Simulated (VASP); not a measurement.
# ScAlH6 (R-3m) in VASP: further runs

Aim: see how the results for ScAlH6 move with the level of theory and the settings. Levels: PBEsol, r2SCAN+rVV10. Tasks: single point.

Program: VASP 6.6.1. These are calculated values, not measurements. Logs are shortened: lines on timing, memory, paths and dates and some standing lists are left out, and cuts for length are marked.

**1. The cell of the first run**

It takes space group R-3m (No. 166, trigonal). Conventional cell: a = 5.924 Å, b = 5.924 Å, c = 5.687 Å, α = 90.00°, β = 90.00°, γ = 120.00°. Within 2.9 Å of Sc (site symmetry -3m) lie 12 H at 2.13 to 2.16 Å and 2 Al at 2.84 Å. Al (site symmetry -3m) has 6 H at 1.71 Å within 2.3 Å. H (site symmetry m) has 1 Al at 1.71 Å and 5 H at 1.76 to 2.25 Å and 2 Sc at 2.13 to 2.16 Å within 2.3 Å.

**2. Single point, PBEsol**

INCAR

```
SYSTEM = ScAlH6
PREC = Accurate ; ENCUT = 520
EDIFF = 1E-6 ; ISMEAR = -1
SIGMA = 0.03 ; LREAL = .False.
LASPH = .True. ; NELM = 60
ALGO = Normal ; ISIF = 2
LWAVE = .False. ; LCHARG = .False.
GGA = PS ; NBANDS = 20
```

KPOINTS

```
Automatic mesh
0
Gamma
  6 6 6
  0 0 0
```

POSCAR

```
ScAlH6
1.0
    2.9618675013      1.7100349992      1.8956988298
   -2.9618675013      1.7100349992      1.8956988298
    0.0000000000     -3.4200699984      1.8956988298
Sc Al H
1 1 6
Direct
    0.5000000000      0.5000000000      0.5000000000
    0.0000000000      0.0000000000      0.0000000000
    0.9425048724      0.3229893421      0.3229893421
    0.3229893421      0.9425048724      0.3229893421
    0.3229893421      0.3229893421      0.9425048724
    0.0574951276      0.6770106579      0.6770106579
    0.6770106579      0.0574951276      0.6770106579
    0.6770106579      0.6770106579      0.0574951276
```

Potentials or basis: VASP PAW PBE potentials, release 64 (Sc_sv, Al, H).

On the command line:

```sh
$ cat potpaw_PBE.64/Sc_sv/POTCAR potpaw_PBE.64/Al/POTCAR potpaw_PBE.64/H/POTCAR > POTCAR
$ mpirun -np 1 vasp_std > vasp.out
```

OUTCAR:

```text
SYSTEM = ScAlH6
   PREC = Accurate
   ENCUT = 520
   EDIFF = 1E-6
   ISMEAR = -1
   LREAL = .False.
   LASPH = .True.
   NELM = 60
   ISIF = 2
   GGA = PS

 ion  position               nearest neighbor table
   1  0.500  0.500  0.500-   3 2.13   4 2.13   6 2.13   7 2.13   5 2.13   8 2.13   2 2.84   2 2.84

   2  0.000  0.000  0.000-   3 1.71   4 1.71   6 1.71   7 1.71   5 1.71   8 1.71   1 2.84   1 2.84

   3  0.943  0.323  0.323-   2 1.71   1 2.13
   4  0.323  0.943  0.323-   2 1.71   1 2.13
   5  0.323  0.323  0.943-   2 1.71   1 2.13
   6  0.057  0.677  0.677-   2 1.71   1 2.13
   7  0.677  0.057  0.677-   2 1.71   1 2.13
   8  0.677  0.677  0.057-   2 1.71   1 2.13

  LATTYP: Found a trigonal (rhomboedric) cell.
 ALAT       =     3.9103136507
 COS(alpha) =    -0.1474613355

  Lattice vectors:

 A1 = (   2.9618675013,   1.7100349992,   1.8956988298)
 A2 = (  -2.9618675013,   1.7100349992,   1.8956988298)
 A3 = (   0.0000000000,  -3.4200699984,   1.8956988298)

Analysis of symmetry for initial positions (statically):
=====================================================================
 Subroutine PRICEL returns:
 Original cell was already a primitive cell.

 Routine SETGRP: Setting up the symmetry group for a
 trigonal (rhombohedral) supercell.

 Subroutine GETGRP returns: Found 12 space group operations
 (whereof 12 operations were pure point group operations)
 out of a pool of 12 trial point group operations.

The static configuration has the point symmetry D_3d.

Analysis of symmetry for dynamics (positions and initial velocities):
=====================================================================
 Subroutine PRICEL returns:
 Original cell was already a primitive cell.

 Routine SETGRP: Setting up the symmetry group for a
 trigonal (rhombohedral) supercell.

 Subroutine GETGRP returns: Found 12 space group operations
 (whereof 12 operations were pure point group operations)
 out of a pool of 12 trial point group operations.

The dynamic configuration has the point symmetry D_3d.

 Subroutine INISYM returns: Found 12 space group operations
 (whereof 12 operations are pure point group operations),
 and found     1 'primitive' translations

----------------------------------------------------------------------------------------

                                     Primitive cell

  volume of cell :      57.6091

  direct lattice vectors                    reciprocal lattice vectors
     2.961867501  1.710034999  1.895698830     0.168812413  0.097463892  0.175836651
    -2.961867501  1.710034999  1.895698830    -0.168812413  0.097463892  0.175836651
     0.000000000 -3.420069998  1.895698830     0.000000000 -0.194927784  0.175836651

  length of vectors
     3.910313651  3.910313651  3.910313651     0.262517369  0.262517369  0.262517369

  position of ions in fractional coordinates (direct lattice)
     0.500000000  0.500000000  0.500000000
     0.000000000  0.000000000  0.000000000
     0.942504872  0.322989342  0.322989342
     0.322989342  0.942504872  0.322989342
     0.322989342  0.322989342  0.942504872
     0.057495128  0.677010658  0.677010658
     0.677010658  0.057495128  0.677010658
     0.677010658  0.677010658  0.057495128

  ion indices of the primitive-cell ions
   primitive index   ion index
                 1           1
                 2           2
                 3           3
                 4           4
                 5           5
                 6           6
                 7           7
                 8           8

----------------------------------------------------------------------------------------

 KPOINTS: Automatic mesh

Automatic generation of k-mesh.
 Grid dimensions read from file:
 generate k-points for:    6    6    6

 Generating k-lattice:

  Cartesian coordinates                     Fractional coordinates (reciprocal lattice)
     0.028135402  0.016243982  0.029306108     0.166666667  0.000000000 -0.000000000
    -0.028135402  0.016243982  0.029306108     0.000000000  0.166666667 -0.000000000
     0.000000000 -0.032487964  0.029306108    -0.000000000 -0.000000000  0.166666667

  Length of vectors
     0.043752895  0.043752895  0.043752895

  Shift w.r.t. Gamma in fractional coordinates (k-lattice)
     0.000000000  0.000000000  0.000000000

 Subroutine IBZKPT returns following result:
 ===========================================

 Found     32 irreducible k-points:

 Following reciprocal coordinates:
            Coordinates               Weight
  0.000000  0.000000  0.000000      1.000000
  0.166667 -0.000000  0.000000      6.000000
  0.333333 -0.000000  0.000000      6.000000
  0.500000 -0.000000  0.000000      3.000000
  0.166667  0.166667  0.000000      6.000000
  0.333333  0.166667  0.000000     12.000000
[... 16 lines left out ...]
  0.500000  0.500000  0.166667      6.000000
 -0.333333  0.500000  0.166667     12.000000
 [... further k-points ...]
   k-points           NKPTS =     32   k-points in BZ     NKDIM =     32   number of bands    NBANDS=     20
   number of dos      NEDOS =    301   number of ions     NIONS =      8
   total plane-waves  NPLWV =  27000
   dimension x,y,z NGX =    30 NGY =   30 NGZ =   30
   dimension x,y,z NGXF=    60 NGYF=   60 NGZF=   60
   ions per type =               1   1   6
   NGX,Y,Z   is equivalent  to a cutoff of  12.75, 12.75, 12.75 a.u.
   NGXF,Y,Z  is equivalent  to a cutoff of  25.51, 25.51, 25.51 a.u.
 SYSTEM =  ScAlH6
   PREC   = accura    normal or accurate (medium, high low for compatibility)
   ISTART =      0    job   : 0-new  1-cont  2-samecut
   ICHARG =      2    charge: 1-file 2-atom 10-const
   ISPIN  =      1    spin polarized calculation?
   LNONCOLLINEAR =      F non collinear calculations
   LSORBIT =      F    spin-orbit coupling
   LASPH  =      T    aspherical Exc in radial PAW
   ENCUT  =  520.0 eV  38.22 Ry    6.18 a.u.   7.27  7.27  7.27*2*pi/ulx,y,z
   NELM   =     60;   NELMIN=  2; NELMDL= -5     # of ELM steps
   EDIFF  = 0.1E-05   stopping-criterion for ELM
   LREAL  =      F    real-space projection
   EDIFFG = 0.1E-04   stopping-criterion for IOM
   NSW    =      0    number of steps for IOM
   IBRION =     -1    ionic relax: 0-MD 1-quasi-New 2-CG
   NFREE  =      0    steps in history (QN), initial steepest desc. (CG)
   ISIF   =      2    stress and relaxation
   ISYM   =      2    0-nonsym 1-usesym 2-fastsym
   POTIM  = 0.5000    time-step for ionic-motion
   TEBEG  =    0.0;   TEEND  =   0.0 temperature during run
   PSTRESS=    0.0 pullay stress
   NELECT =      20.0000    total number of electrons
   NUPDOWN=      -1.0000    fix difference up-down
   EMIN   =  10.00;   EMAX   =-10.00  energy-range for DOS
   EFERMI =   0.00;   METHOD = LEGACY
   ISMEAR =    -1;   SIGMA  =   0.03  broadening in eV -4-tet -1-fermi 0-gaus
   EFERMI_NEDOS =   21; number of points for ismear=-14 and -15
   IALGO  =     38    algorithm
   IMIX   =      4    mixing-type and parameters
     AMIX     =   0.40;   BMIX     =  1.00
     AMIX_MAG =   1.60;   BMIX_MAG =  1.00
  volume/ion in A,a.u.               =       7.20        48.60
  Fermi-wavevector in a.u.,A,eV,Ry     =   1.150591  2.174302 18.012214  1.323860
  Thomas-Fermi vector in A             =   2.287254
   LORBIT       =      0    0 simple, 1 ext, 2 COOP (PROOUT), +10 PAW based schemes
   GGA     = PS    functional components
   LHFCALC =     F    Hartree Fock is set to
   AEXX    =    0.0000 exact exchange contribution
   IVDW    =     0    specifies the selected vdW correction
   LEPSILON=     F    determine dielectric tensor
   LRPA    =     F    only Hartree local field effects (RPA)
 non-spin polarized calculation
  energy-cutoff  :      520.00
  volume of cell :       57.61
 maximum number of plane-waves:      1565
 NGX is ok and might be reduce to    30

 number of electron      19.9999997 magnetization

 Free energy of the ion-electron system (eV)
  ---------------------------------------------------
  ext. energy  EPLUGINS =         0.00000000
  ---------------------------------------------------
  free energy    TOTEN  =       -31.93370495 eV

  energy without entropy =      -31.93370495  energy(sigma->0) =      -31.93370495

 E-fermi :   3.9399     XC(G=0): -10.2984

 val. band max:        3.3821446607   @ k =   0.5000  -0.0000   0.0000
 cond. band min:       4.4838839153   @ k =   0.0000   0.0000   0.0000
 fundamental gap:      1.1017392545
 Fermi energy:         3.9398743570

 k-point     1 :       0.0000    0.0000    0.0000
  band No.  band energies     occupation
      1     -45.7560      2.00000
      2     -24.4938      2.00000
      3     -24.4421      2.00000
      4     -24.4421      2.00000
      5      -6.8266      2.00000
      6      -0.2214      2.00000
[... 12 lines left out ...]
     19      12.3553      0.00000
     20      12.3553      0.00000

 k-point     2 :       0.1667   -0.0000    0.0000
  band No.  band energies     occupation
      1     -45.7553      2.00000
      2     -24.4976      2.00000
      3     -24.4511      2.00000
      4     -24.4415      2.00000
      5      -6.5428      2.00000
      6      -1.1049      2.00000
[... 12 lines left out ...]
     19      12.3346      0.00000
     20      13.2959      0.00000
[... 465 lines left out ...]
      3     -24.4990      2.00000
      4     -24.4599      2.00000
      5      -3.5029      2.00000
      6      -2.4633      2.00000
[... 12 lines left out ...]
     19      11.9210      0.00000
     20      13.0867      0.00000

 k-point    24 :      -0.3333    0.5000    0.1667
  band No.  band energies     occupation
      1     -45.7509      2.00000
      2     -24.5180      2.00000
      3     -24.4899      2.00000
      4     -24.4597      2.00000
      5      -3.9209      2.00000
      6      -2.9069      2.00000
[... 12 lines left out ...]
     19      11.8333      0.00000
     20      13.7962      0.00000

 [... further k-points ...]

------------------------ aborting loop because EDIFF is reached ----------------------------------------

  FORCE on cell =-STRESS in cart. coord.  units (eV):
  Direction    XX          YY          ZZ          XY          YZ          ZX
  --------------------------------------------------------------------------------------
  -------------------------------------------------------------------------------------
  Total       -0.0117838     -0.0117838      0.0001208      0.0000000     -0.0000000      0.0000000
  in kB       -0.3277204     -0.3277204      0.0033593      0.0000000     -0.0000000      0.0000000
  external PRESSURE =      -0.2173605 kB  Pullay stress =       0.0000000 kB

 VOLUME and BASIS-vectors are now :
 -----------------------------------------------------------------------------
  energy-cutoff  :      520.00
  volume of cell :       57.61
      direct lattice vectors                 reciprocal lattice vectors
     2.961867501  1.710034999  1.895698830     0.168812413  0.097463892  0.175836651
    -2.961867501  1.710034999  1.895698830    -0.168812413  0.097463892  0.175836651
     0.000000000 -3.420069998  1.895698830     0.000000000 -0.194927784  0.175836651

 POSITION                                       TOTAL-FORCE (eV/Angst)
 -----------------------------------------------------------------------------------
      0.00000      0.00000      2.84355         0.000000      0.000000      0.000000
      0.00000      0.00000      0.00000        -0.000000      0.000000      0.000000
      1.83492      1.05939      3.01129         0.003101      0.001790     -0.005814
     -1.83492      1.05939      3.01129        -0.003101      0.001790     -0.005814
      0.00000     -2.11879      3.01129         0.000000     -0.003581     -0.005814
     -1.83492     -1.05939      2.67581        -0.003101     -0.001790      0.005814
      1.83492     -1.05939      2.67581         0.003101     -0.001790      0.005814
      0.00000      2.11879      2.67581         0.000000      0.003581      0.005814
 -----------------------------------------------------------------------------------
    total drift:                               -0.000000      0.000000      0.000000

  FREE ENERGIE OF THE ION-ELECTRON SYSTEM (eV)
  ---------------------------------------------------
  free  energy   TOTEN  =       -31.9337049507 eV

  energy  without entropy=      -31.9337049504  energy(sigma->0) =      -31.93370495
```

Wall time 38 s (1 thread of Intel Xeon 6975P-C (Granite Rapids), shared host); peak memory 0.18 GiB.

Results:

```
Free energy            : -31.9337 eV
Pressure               : 0.0 GPa
Largest force          : 0.007 eV/Å
Band gap on the k mesh : 1.10 eV (least direct gap 1.75 eV)
```

Forces in eV/Å, atoms in the order of the input:
```
Sc   0.000  0.000  0.000
Al   0.000  0.000  0.000
H    0.003  0.002 -0.006
H   -0.003  0.002 -0.006
H    0.000 -0.004 -0.006
H   -0.003 -0.002  0.006
H    0.003 -0.002  0.006
H    0.000  0.004  0.006
```

Caveat: the PAW data sets were made with another functional, which shifts forces and pressure a little. A k mesh can miss the band edges.

**3. Single point, r2SCAN+rVV10**

This run uses another cell than the first one, of 7.33 Å³/atom.

POSCAR

```
ScAlH6
1.0
    2.9826108635      1.7220111849      1.9016883137
   -2.9826108635      1.7220111849      1.9016883137
    0.0000000000     -3.4440223698      1.9016883137
Sc Al H
1 1 6
Direct
    0.5000000000      0.5000000000      0.5000000000
    0.0000000000      0.0000000000      0.0000000000
    0.9408784203      0.3170569831      0.3170569831
    0.3170569831      0.9408784203      0.3170569831
    0.3170569831      0.3170569831      0.9408784203
    0.0591215797      0.6829430169      0.6829430169
    0.6829430169      0.0591215797      0.6829430169
    0.6829430169      0.6829430169      0.0591215797
```

INCAR.step1

```
PREC = Accurate
ENCUT = 520
ISMEAR = -1
SIGMA = 0.03
LREAL = False
LASPH = True
NELM = 60
NBANDS = 20
GGA = PE
ALGO = Normal
EDIFF = 1E-4
LWAVE = True
LCHARG = False
```

INCAR.step2

```
PREC = Accurate
ENCUT = 520
EDIFF = 1E-6
ISMEAR = -1
SIGMA = 0.03
LREAL = False
LASPH = True
NELM = 60
ALGO = Normal
ISIF = 2
LWAVE = False
LCHARG = True
METAGGA = R2SCAN
LMIXTAU = True
LUSE_VDW = True
IVDW_NL = 2
BPARAM = 11.95
CPARAM = 0.0093
LELF = True
LVHAR = True
NBANDS = 20
ISTART = 1
```

KPOINTS

```
Automatic mesh
0
Gamma
  6 6 6
```

Potentials or basis: VASP PAW PBE potentials, release 64 (Sc_sv, Al, H).

On the command line:

```sh
$ cat potpaw_PBE.64/Sc_sv/POTCAR potpaw_PBE.64/Al/POTCAR potpaw_PBE.64/H/POTCAR > POTCAR
$ cp INCAR.step1 INCAR
$ mpirun -np 1 vasp_std > vasp.out
$ cp INCAR.step2 INCAR
$ mpirun -np 1 vasp_std > vasp.out
```

Run time: 3.1 min. Hardware: 1 thread of Intel Xeon 6975P-C (Granite Rapids), shared host; peak memory 0.3 GiB.

The run converged. Its results:

- Free energy: -40.0879 eV
- Pressure: 0.0 GPa
- Largest force: 0.021 eV/Å
- Band gap on the k mesh: 1.63 eV (least direct gap 2.29 eV)

Forces on the atoms (eV/Å):
```
Sc   0.000  0.000  0.000
Al   0.000  0.000  0.000
H    0.010  0.006 -0.018
H   -0.010  0.006 -0.018
H    0.000 -0.011 -0.018
H   -0.010 -0.006  0.018
H    0.010 -0.006  0.018
H    0.000  0.011  0.018
```

Levels at points of the mesh, in eV from the valence-band top:
```tsv
k point	band 6	band 7	band 8	band 9	band 10	band 11	band 12	band 13	band 14	band 15
(0.00, 0.00, 0.00)	-3.31	-3.31	-2.57	-1.73	-1.73	1.63	2.65	2.65	5.73	5.88
(0.50, 0.00, 0.00)	-7.32	-3.75	-2.87	-0.57	0.00	2.29	2.49	3.31	4.49	4.90
(0.50, 0.50, 0.00)	-5.91	-5.13	-4.45	-1.04	-0.73	1.71	3.21	3.39	4.22	5.43
(0.50, 0.50, 0.50)	-4.75	-4.24	-4.24	-3.82	-3.82	3.21	3.21	3.95	4.37	4.66
```

Caveat: the PAW data sets were made with another functional, which shifts forces and pressure a little. A k mesh can miss the band edges.
